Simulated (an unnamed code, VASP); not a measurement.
# Hf2N: VASP beside the unnamed code

POSCAR

```
Hf2N
1.0
    0.0000000000      3.0865200000      3.0865200000
    3.0865200000      0.0000000000      3.0865200000
    3.0865200000      3.0865200000      0.0000000000
Hf N
2 1
Direct
    0.2500000000      0.2500000000      0.2500000000
    0.0000000000      0.0000000000      0.0000000000
    0.7500000000      0.7500000000      0.7500000000
```

The input INCAR.step1:

```
SYSTEM = Hf2N
  ALGO = Normal
  EDIFF = 1E-5
  ENCUT = 520
  GGA = PE
  ISIF = 2
  ISMEAR = -1
  LASPH = .TRUE.
  LCHARG = .FALSE.
  LREAL = .FALSE.
  LWAVE = .TRUE.
  NBANDS = 20
  NELM = 60
  PREC = Accurate
  SIGMA = 0.05
```

INCAR.step2

```
SYSTEM = Hf2N
  AEXX = 0.1
  ALGO = Normal
  EDIFF = 1E-7
  ENCUT = 520
  GGA = PE
  HFSCREEN = 0.2
  ISIF = 2
  ISMEAR = -1
  ISTART = 1
  LASPH = .TRUE.
  LCHARG = .FALSE.
  LHFCALC = .TRUE.
  LREAL = .FALSE.
  LWAVE = .FALSE.
  NBANDS = 20
  NELM = 60
  PREC = Accurate
  PRECFOCK = Normal
  SIGMA = 0.05
```

The input KPOINTS:

```
k-points
0
G
  4 4 4
  0 0 0
```

Contents of input:

```
crystal:
  lattice:
    - [0.0, 3.08652, 3.08652]
    - [3.08652, 0.0, 3.08652]
    - [3.08652, 3.08652, 0.0]
  atoms:
    - { symbol: Hf, position: [0.25, 0.25, 0.25] }
    - { symbol: Hf, position: [0.0, 0.0, 0.0] }
    - { symbol: "N", position: [0.75, 0.75, 0.75] }
hamiltonian:
  xc: { exchange: pbe, correlation: pbe, exx: { coeff: 0.1, omega: 0.2 } }
  pseudopotentials: { kind: paw }
kpoints:
  mp_grid: { grid: [4, 4, 4] }
scf:
  occupations: { method: fermi_dirac, width: 0.05 }
output:
  forces: true
  stress: true
  eigenvalues: true
```

Alike in both runs: task single point; functional PBE-based screened hybrid with a share of 0.1 of exact exchange and HFSCREEN = 0.2; k mesh 4 × 4 × 4; occupations fermi-dirac, width 0.05 eV; no spin polarisation.

```csv
,VASP,unnamed code
version,VASP 6.6.1,unnamed code
potentials or method,"VASP PAW PBE potentials, release 64 (Hf_pv, N)",unnamed-code PAW
plane-wave cutoff (eV),520,420
valence electrons in the cell,25,57
```

|  | VASP | unnamed code | unnamed code less VASP |
| --- | --- | --- | --- |
| gap on the k mesh at the Fermi level (eV) | none | none | - |
| pressure (GPa) | -1.1 | -0.1 | +0.97 |

VASP's potentials were made for PBE, not for PBE-based screened hybrid. A gap of «none» marks a metal or a gap that the smearing closes. VASP's potentials hold 25 valence electrons a cell and the unnamed code's 57, so a difference there can come from the potentials and not from the codes.

The k mesh is coarse, so the values compare programs but aren't converged. Neither program's run includes spin-orbit coupling.

Run times:

- unnamed code: 13 s of wall time on 1 NVIDIA H100 GPU, with 2 threads of an AMD EPYC 7R13 (Zen 3).

Each time is that of a single run on a shared host, so it is rough. A run may also have computed things that aren't shown. The unnamed code was a development build.
